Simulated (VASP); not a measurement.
# In (P6_3/mmc) in VASP: single point with PBE+D3(BJ)

Aim: the single point of In with PBE+D3(BJ).

Everything below comes from runs of VASP 6.6.1. Logs are shortened: lines on timing, memory, paths and dates and some standing lists are left out, and cuts for length are marked.

### 1 The cell of the first run

Symmetry: P6_3/mmc, No. 194, hexagonal system. The conventional cell has a = 3.330 Å, b = 3.330 Å, c = 10.872 Å, α = 90.00°, β = 90.00°, γ = 120.00°. Within 4.4 Å of In (site symmetry -3m) lie 12 In at 3.33 Å. Within 4.4 Å of In (site symmetry -6m2) lie 12 In at 3.33 Å.

### 2 Single point, PBE+D3(BJ)

File INCAR:

```
SYSTEM = In
PREC     = Accurate       ! precision mode
ENCUT    = 520            ! plane-wave cutoff, eV
EDIFF    = 1E-7           ! SCF threshold, eV
ISMEAR   = 0              ! smearing method
SIGMA    = 0.1            ! smearing width, eV
LREAL    = .False.        ! projectors in reciprocal space
LASPH    = .True.         ! aspherical terms in the spheres
NELM     = 80             ! most SCF steps
ALGO     = Normal         ! electronic algorithm
ISIF     = 2              ! what is computed and relaxed
LWAVE    = .False.        ! write WAVECAR
LCHARG   = .True.         ! write CHGCAR
GGA      = PE             ! functional
IVDW     = 12             ! dispersion correction
LELF     = .True.         ! ELF
LVHAR    = .True.       
NBANDS   = 34             ! bands
```

File KPOINTS:

```
Automatic mesh
0
Gamma
  12 12 4
  0 0 0
```

File POSCAR:

```
In
1.0
    3.3296346890      0.0000000000      0.0000000000
   -1.6648173445      2.8835482260      0.0000000000
    0.0000000000      0.0000000000     10.8719198871
In
4
Direct
    0.0000000000      0.0000000000      0.0000000000
    0.3333333333      0.6666666667      0.2500000000
    0.0000000000      0.0000000000      0.5000000000
    0.6666666667      0.3333333333      0.7500000000
```

Potentials or basis: VASP PAW PBE potentials, release 64 (In_d).

Started as:

```
$ cat potpaw_PBE.64/In_d/POTCAR > POTCAR
$ mpirun -np 1 vasp_std > vasp.out
```

OUTCAR:

```text
SYSTEM = In
   PREC = Accurate
   ENCUT = 520
   EDIFF = 1E-7
   ISMEAR = 0
   LREAL = .False.
   LASPH = .True.
   NELM = 80
   ISIF = 2
   GGA = PE
   IVDW = 12
 IVDW          = 12

 ion  position               nearest neighbor table
   1  0.000  0.000  0.000-   2 3.33   4 3.33   4 3.33   2 3.33   4 3.33   2 3.33
   2  0.333  0.667  0.250-   1 3.33   3 3.33   1 3.33   3 3.33   1 3.33   3 3.33
   3  0.000  0.000  0.500-   2 3.33   4 3.33   4 3.33   2 3.33   4 3.33   2 3.33
   4  0.667  0.333  0.750-   1 3.33   3 3.33   1 3.33   3 3.33   1 3.33   3 3.33

  LATTYP: Found a hexagonal cell.
 ALAT       =     3.3296346890
 C/A-ratio  =     3.2651990091

  Lattice vectors:

 A1 = (   3.3296346890,   0.0000000000,   0.0000000000)
 A2 = (  -1.6648173445,   2.8835482260,   0.0000000000)
 A3 = (   0.0000000000,   0.0000000000,  10.8719198871)

Analysis of symmetry for initial positions (statically):
=====================================================================
 Subroutine PRICEL returns:
 Original cell was already a primitive cell.

 Routine SETGRP: Setting up the symmetry group for a
 hexagonal supercell.

 Subroutine GETGRP returns: Found 24 space group operations
 (whereof 12 operations were pure point group operations)
 out of a pool of 24 trial point group operations.

The static configuration has the point symmetry D_3d.
 The point group associated with its full space group is D_6h.

Analysis of symmetry for dynamics (positions and initial velocities):
=====================================================================
 Subroutine PRICEL returns:
 Original cell was already a primitive cell.

 Routine SETGRP: Setting up the symmetry group for a
 hexagonal supercell.

 Subroutine GETGRP returns: Found 24 space group operations
 (whereof 12 operations were pure point group operations)
 out of a pool of 24 trial point group operations.

The dynamic configuration has the point symmetry D_3d.
 The point group associated with its full space group is D_6h.

 Subroutine INISYM returns: Found 24 space group operations
 (whereof 12 operations are pure point group operations),
 and found     1 'primitive' translations

----------------------------------------------------------------------------------------

                                     Primitive cell

  volume of cell :     104.3831

  direct lattice vectors                    reciprocal lattice vectors
     3.329634689  0.000000000  0.000000000     0.300333248  0.173397481  0.000000000
    -1.664817345  2.883548226  0.000000000     0.000000000  0.346794963  0.000000000
     0.000000000  0.000000000 10.871919887     0.000000000  0.000000000  0.091980074

  length of vectors
     3.329634689  3.329634689 10.871919887     0.346794963  0.346794963  0.091980074

  position of ions in fractional coordinates (direct lattice)
     0.000000000  0.000000000  0.000000000
     0.333333333  0.666666667  0.250000000
     0.000000000  0.000000000  0.500000000
     0.666666667  0.333333333  0.750000000

  ion indices of the primitive-cell ions
   primitive index   ion index
                 1           1
                 2           2
                 3           3
                 4           4

----------------------------------------------------------------------------------------

 KPOINTS: Automatic mesh

Automatic generation of k-mesh.
 Grid dimensions read from file:
 generate k-points for:   12   12    4

 Generating k-lattice:

  Cartesian coordinates                     Fractional coordinates (reciprocal lattice)
     0.025027771  0.014449790  0.000000000     0.083333333  0.000000000  0.000000000
     0.000000000  0.028899580  0.000000000     0.000000000  0.083333333  0.000000000
     0.000000000  0.000000000  0.022995019     0.000000000  0.000000000  0.250000000

  Length of vectors
     0.028899580  0.028899580  0.022995019

  Shift w.r.t. Gamma in fractional coordinates (k-lattice)
     0.000000000  0.000000000  0.000000000

 Subroutine IBZKPT returns following result:
 ===========================================

 Found     57 irreducible k-points:

 Following reciprocal coordinates:
            Coordinates               Weight
  0.000000  0.000000  0.000000      1.000000
  0.083333  0.000000  0.000000      6.000000
  0.166667 -0.000000  0.000000      6.000000
  0.250000 -0.000000  0.000000      6.000000
  0.333333  0.000000  0.000000      6.000000
  0.416667 -0.000000  0.000000      6.000000
[... 16 lines left out ...]
  0.250000 -0.000000  0.250000     12.000000
  0.333333  0.000000  0.250000     12.000000
 [... further k-points ...]
   k-points           NKPTS =     57   k-points in BZ     NKDIM =     57   number of bands    NBANDS=     34
   number of dos      NEDOS =    301   number of ions     NIONS =      4
   total plane-waves  NPLWV =  65856
   dimension x,y,z NGX =    28 NGY =   28 NGZ =   84
   dimension x,y,z NGXF=    56 NGYF=   56 NGZF=  168
   ions per type =               4
   NGX,Y,Z   is equivalent  to a cutoff of  13.98, 13.98, 12.84 a.u.
   NGXF,Y,Z  is equivalent  to a cutoff of  27.96, 27.96, 25.69 a.u.
 SYSTEM =  In
   PREC   = accura    normal or accurate (medium, high low for compatibility)
   ISTART =      0    job   : 0-new  1-cont  2-samecut
   ICHARG =      2    charge: 1-file 2-atom 10-const
   ISPIN  =      1    spin polarized calculation?
   LNONCOLLINEAR =      F non collinear calculations
   LSORBIT =      F    spin-orbit coupling
   LASPH  =      T    aspherical Exc in radial PAW
   ENCUT  =  520.0 eV  38.22 Ry    6.18 a.u.   6.19  6.19 20.21*2*pi/ulx,y,z
   NELM   =     80;   NELMIN=  2; NELMDL= -5     # of ELM steps
   EDIFF  = 0.1E-06   stopping-criterion for ELM
   LREAL  =      F    real-space projection
   EDIFFG = 0.1E-05   stopping-criterion for IOM
   NSW    =      0    number of steps for IOM
   IBRION =     -1    ionic relax: 0-MD 1-quasi-New 2-CG
   NFREE  =      0    steps in history (QN), initial steepest desc. (CG)
   ISIF   =      2    stress and relaxation
   ISYM   =      2    0-nonsym 1-usesym 2-fastsym
   POTIM  = 0.5000    time-step for ionic-motion
   TEBEG  =    0.0;   TEEND  =   0.0 temperature during run
   PSTRESS=    0.0 pullay stress
   NELECT =      52.0000    total number of electrons
   NUPDOWN=      -1.0000    fix difference up-down
   EMIN   =  10.00;   EMAX   =-10.00  energy-range for DOS
   EFERMI =   0.00;   METHOD = LEGACY
   ISMEAR =     0;   SIGMA  =   0.10  broadening in eV -4-tet -1-fermi 0-gaus
   EFERMI_NEDOS =   21; number of points for ismear=-14 and -15
   IALGO  =     38    algorithm
   IMIX   =      4    mixing-type and parameters
     AMIX     =   0.40;   BMIX     =  1.00
     AMIX_MAG =   1.60;   BMIX_MAG =  1.00
  volume/ion in A,a.u.               =      26.10       176.10
  Fermi-wavevector in a.u.,A,eV,Ry     =   1.297775  2.452438 22.915189  1.684219
  Thomas-Fermi vector in A             =   2.429145
   LORBIT       =      0    0 simple, 1 ext, 2 COOP (PROOUT), +10 PAW based schemes
   GGA     = PE    functional components
   LHFCALC =     F    Hartree Fock is set to
   AEXX    =    0.0000 exact exchange contribution
   IVDW    =    12    specifies the selected vdW correction
   LEPSILON=     F    determine dielectric tensor
   LRPA    =     F    only Hartree local field effects (RPA)
 non-spin polarized calculation
 Gauss-broadening in eV      SIGMA  =   0.10
  energy-cutoff  :      520.00
  volume of cell :      104.38
 maximum number of plane-waves:      2842
 NGX is ok and might be reduce to    28
   NGX = 13   NGY = 13   NGZ = 41

 number of electron      51.9999984 magnetization

 Free energy of the ion-electron system (eV)
  ---------------------------------------------------
  ext. energy  EPLUGINS =         0.00000000
  ---------------------------------------------------
  free energy    TOTEN  =       -10.20127527 eV

  energy without entropy =      -10.19434986  energy(sigma->0) =      -10.19781256

 E-fermi :   7.5333     XC(G=0): -10.2663

 val. band max:        7.5326592333   @ k =   0.3333   0.0000   0.2500
 cond. band min:       7.5711234978   @ k =   0.2500   0.2500   0.5000
 fundamental gap:      0.0384642645
 Fermi energy:         7.5332788303

 k-point     1 :       0.0000    0.0000    0.0000
  band No.  band energies     occupation
      1      -7.1595      2.00000
      2      -7.1282      2.00000
      3      -7.0974      2.00000
      4      -7.0947      2.00000
      5      -7.0947      2.00000
      6      -7.0849      2.00000
[... 26 lines left out ...]
     33      16.9300      0.00000
     34      17.9663      0.00000

 k-point     2 :       0.0833    0.0000    0.0000
  band No.  band energies     occupation
      1      -7.1497      2.00000
      2      -7.1230      2.00000
      3      -7.1075      2.00000
      4      -7.0969      2.00000
      5      -7.0790      2.00000
      6      -7.0788      2.00000
[... 26 lines left out ...]
     33      16.4155      0.00000
     34      17.0392      0.00000

 k-point     3 :       0.1667   -0.0000    0.0000
  band No.  band energies     occupation
      1      -7.1610      2.00000
      2      -7.1350      2.00000
      3      -7.1194      2.00000
      4      -7.0863      2.00000
      5      -7.0778      2.00000
      6      -7.0503      2.00000
[... 26 lines left out ...]
     33      15.4650      0.00000
     34      15.7677      0.00000
[... 704 lines left out ...]
 k-point    23 :       0.2500   -0.0000    0.2500
  band No.  band energies     occupation
      1      -7.2016      2.00000
      2      -7.1763      2.00000
      3      -7.1270      2.00000
      4      -7.0923      2.00000
      5      -7.0800      2.00000
      6      -7.0557      2.00000
[... 26 lines left out ...]
     33      13.8767      0.00000
     34      15.3099      0.00000

 k-point    24 :       0.3333    0.0000    0.2500
  band No.  band energies     occupation
      1      -7.2435      2.00000
      2      -7.2081      2.00000
      3      -7.1519      2.00000
      4      -7.1368      2.00000
      5      -7.1080      2.00000
      6      -7.0818      2.00000
[... 26 lines left out ...]
     33      13.7253      0.00000
     34      14.5969      0.00000

 [... further k-points ...]

------------------------ aborting loop because EDIFF is reached ----------------------------------------

 Edisp (eV)   -1.35612

 E8    (eV) :    -0.6769

  FORCE on cell =-STRESS in cart. coord.  units (eV):
  Direction    XX          YY          ZZ          XY          YZ          ZX
  --------------------------------------------------------------------------------------
  -------------------------------------------------------------------------------------
  Total      -0.07343    -0.07343     0.01771     0.00000     0.00000     0.00000
  in kB      -1.12707    -1.12707     0.27180     0.00000     0.00000     0.00000
  external pressure =       -0.66 kB  Pullay stress =        0.00 kB

 VOLUME and BASIS-vectors are now :
 -----------------------------------------------------------------------------
  energy-cutoff  :      520.00
  volume of cell :      104.38
      direct lattice vectors                 reciprocal lattice vectors
     3.329634689  0.000000000  0.000000000     0.300333248  0.173397481  0.000000000
    -1.664817345  2.883548226  0.000000000     0.000000000  0.346794963  0.000000000
     0.000000000  0.000000000 10.871919887     0.000000000  0.000000000  0.091980074

 POSITION                                       TOTAL-FORCE (eV/Angst)
 -----------------------------------------------------------------------------------
      0.00000      0.00000      0.00000        -0.000000      0.000000     -0.000000
     -0.00000      1.92237      2.71798         0.000000     -0.000000      0.000000
      0.00000      0.00000      5.43596        -0.000000      0.000000     -0.000000
      1.66482      0.96118      8.15394        -0.000000      0.000000      0.000000
 -----------------------------------------------------------------------------------
    total drift:                                0.000000     -0.000000      0.000000

  FREE ENERGIE OF THE ION-ELECTRON SYSTEM (eV)
  ---------------------------------------------------
  free  energy   TOTEN  =       -11.5573943702 eV

  energy  without entropy=      -11.5504689568  energy(sigma->0) =      -11.55393166
```

Run time: 1.9 min. Hardware: 1 thread of AMD EPYC 9R45 (Zen 5), shared host; peak memory 0.31 GiB.

Results:

```
Free energy                : -11.5574 eV
Pressure                   : -0.1 GPa
Band gap on the k mesh     : zero (band 26 reaches 11.11 eV, above the bottom of band 27 at 6.36 eV)
Dispersion energy per atom : -0.339 eV
```

Caveat: spin-orbit coupling is left out, which moves the levels of the heavy elements; pairwise dispersion overbinds metals, which lowers pressure and volume.
